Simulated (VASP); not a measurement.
Here is a VASP 6.6.1 calculation.

POSCAR

```
NaH
1.0
    0.0000000000      2.5969210614      2.5969210614
    2.5969210614      0.0000000000      2.5969210614
    2.5969210614      2.5969210614      0.0000000000
Na H
1 1
Direct
    0.0000000000      0.0000000000      0.0000000000
    0.2500000000      0.2500000000      0.2500000000
```

INCAR.step1

```
PREC     = Accurate       # precision mode
ENCUT    = 500            # plane-wave cutoff, eV
EDIFF    = 1E-8           # SCF threshold, eV
ISMEAR   = 0              # smearing method
SIGMA    = 0.01           # smearing width, eV
LREAL    = F              # projectors in reciprocal space
LASPH    = T              # aspherical terms in the spheres
NELM     = 60             # most SCF steps
ALGO     = Normal         # electronic algorithm
LWAVE    = T              # write WAVECAR
LCHARG   = F              # write CHGCAR
GGA      = PE             # functional
```

INCAR.step2

```
PREC     = Accurate       # precision mode
ENCUT    = 500            # plane-wave cutoff, eV
EDIFF    = 1E-8           # SCF threshold, eV
ISMEAR   = 0              # smearing method
SIGMA    = 0.01           # smearing width, eV
LREAL    = F              # projectors in reciprocal space
LASPH    = T              # aspherical terms in the spheres
NELM     = 1              # most SCF steps
ALGO     = Exact          # electronic algorithm
LWAVE    = T              # write WAVECAR
LCHARG   = F              # write CHGCAR
GGA      = PE             # functional
NBANDS   = 51             # bands
LOPTICS  = T              # frequency-dependent dielectric function
ISTART   = 1
```

File INCAR.step3:

```
PREC     = Accurate       # precision mode
ENCUT    = 500            # plane-wave cutoff, eV
EDIFF    = 1E-8           # SCF threshold, eV
ISMEAR   = 0              # smearing method
SIGMA    = 0.01           # smearing width, eV
LREAL    = F              # projectors in reciprocal space
LASPH    = T              # aspherical terms in the spheres
ALGO     = EVGW0          # electronic algorithm
LWAVE    = F              # write WAVECAR
LCHARG   = F              # write CHGCAR
GGA      = PE             # functional
NELMGW   = 1            
NBANDS   = 51             # bands
ENCUTGW  = 150.0          # cutoff of the response function
NOMEGA   = 48             # frequency points
PRECFOCK = Fast         
ISTART   = 1            
NBANDSGW = 13
```

KPOINTS

```
regular mesh
0
Gamma
  6 6 6
```

Potentials or basis: VASP PAW PBE potentials, release 64 (Na_sv_GW, H_GW).

Launch:

```console
$ cat potpaw_PBE.64/Na_sv_GW/POTCAR potpaw_PBE.64/H_GW/POTCAR > POTCAR
$ cp INCAR.step1 INCAR
$ mpirun -np 1 vasp_std > vasp.out
$ cp INCAR.step2 INCAR
$ mpirun -np 1 vasp_std > vasp.out
$ cp INCAR.step3 INCAR
$ mpirun -np 1 vasp_std > vasp.out
```

(1) Estimate the quasiparticle gap.

(2) What does it give for the least direct quasiparticle gap?

(3) Estimate the band gap on the k mesh, mean-field level.

Answers

(1) 5.98 eV.

(2) 6.71 eV.

(3) 3.63 eV, indirect (least direct gap 4.32 eV).

Caveat: bands, screening cutoff and mesh are small and nothing is extrapolated, so the quasiparticle values aren't converged.

Timing: the VASP run behind this (2 atoms in its input) took 2.3 min on one MPI rank of Intel Xeon 6975P-C (Granite Rapids). The host was shared with other jobs.
